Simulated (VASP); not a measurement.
Write the native input for VASP 6.6.1 that does the following.

```yaml
Task: single point
Functional: HSE06
Potentials_or_basis: VASP PAW PBE potentials, release 64 (Si, O)
Cutoff: 520 eV
k_mesh: 2 × 2 × 1
Occupations: fermi-dirac, width 0.01 eV
Spin: no spin polarisation
Dipole_correction: no
Grid_for_exact_exchange_PRECFOCK: Fast
Further_INCAR_settings: ALGO = Normal; EDIFF = 1e-06; NBANDS = 63
Share_of_exact_exchange: 0.25
Screening_parameter: 0.2079 1/Å
```

The system is SiO2.

```
Si O
1.0
     5.02082    0.00000    0.00000
    -2.51041    4.34816    0.00000
     0.00000    0.00000   11.01855
Si O
6 12
Direct
  0.00000 0.47647 0.16667
  0.52353 0.52353 0.00000
  0.47647 0.00000 0.33333
  0.00000 0.47647 0.66667
  0.52353 0.52353 0.50000
  0.47647 0.00000 0.83333
  0.15858 0.74414 0.26943
  0.58556 0.84142 0.43609
  0.25586 0.41444 0.10276
  0.41444 0.25586 0.39724
  0.84142 0.58556 0.06391
  0.74414 0.15858 0.23057
  0.15858 0.74414 0.76943
  0.58556 0.84142 0.93609
  0.25586 0.41444 0.60276
  0.41444 0.25586 0.89724
  0.84142 0.58556 0.56391
  0.74414 0.15858 0.73057
```

The input as run:

POSCAR

```
SiO2
1.0
    5.0208190288     -0.0000000007      0.0000000000
   -2.5104095150      4.3481568264      0.0000000000
    0.0000000000      0.0000000000     11.0185484200
Si O
6 12
Direct
    0.0000000000      0.4764746600      0.1666666667
    0.5235253400      0.5235253400      0.0000000000
    0.4764746600      0.0000000000      0.3333333333
    0.0000000000      0.4764746600      0.6666666667
    0.5235253400      0.5235253400      0.5000000000
    0.4764746600      0.0000000000      0.8333333333
    0.1585800900      0.7441371900      0.2694252500
    0.5855571000      0.8414199100      0.4360919167
    0.2558628100      0.4144429000      0.1027585833
    0.4144429000      0.2558628100      0.3972414167
    0.8414199100      0.5855571000      0.0639080833
    0.7441371900      0.1585800900      0.2305747500
    0.1585800900      0.7441371900      0.7694252500
    0.5855571000      0.8414199100      0.9360919167
    0.2558628100      0.4144429000      0.6027585833
    0.4144429000      0.2558628100      0.8972414167
    0.8414199100      0.5855571000      0.5639080833
    0.7441371900      0.1585800900      0.7305747500
```

INCAR.step1

```
  PREC = Accurate
  ENCUT = 520
  EDIFF = 1E-5
  ISMEAR = -1
  SIGMA = 0.01
  LREAL = F
  LASPH = T
  NELM = 120
  ALGO = Normal
  ISIF = 2
  LWAVE = T
  LCHARG = F
  NBANDS = 63
  GGA = PE
  GGA_COMPAT = F
```

INCAR.step2

```
  PREC = Accurate
  ENCUT = 520
  EDIFF = 1E-6
  ISMEAR = -1
  SIGMA = 0.01
  LREAL = F
  LASPH = T
  NELM = 120
  ALGO = Normal
  ISIF = 2
  LWAVE = F
  LCHARG = F
  GGA = PE
  LHFCALC = T
  HFSCREEN = 0.2079
  PRECFOCK = Fast
  NBANDS = 63
  ISTART = 1
  GGA_COMPAT = F
```

KPOINTS

```
Automatic mesh
0
Gamma
  2 2 1
```

Potentials or basis: VASP PAW PBE potentials, release 64 (Si, O).

Command:

```sh
$ cat potpaw_PBE.64/Si/POTCAR potpaw_PBE.64/O/POTCAR > POTCAR
$ cp INCAR.step1 INCAR
$ mpirun -np 1 vasp_std > vasp.out
$ cp INCAR.step2 INCAR
$ mpirun -np 1 vasp_std > vasp.out
```

It gave:

* Pressure: -5.4 GPa
* Largest force: 0.345 eV/Å
* Band gap on the k mesh: 7.53 eV

Caveat: the k points lie up to 0.72 Å⁻¹ apart; the PAW data sets were made with another functional, which shifts forces and pressure a little.

Wall time 7.8 min on 1 thread of Oxide Virtual Turin-like Processor, on a shared host, peak memory 0.46 GiB.
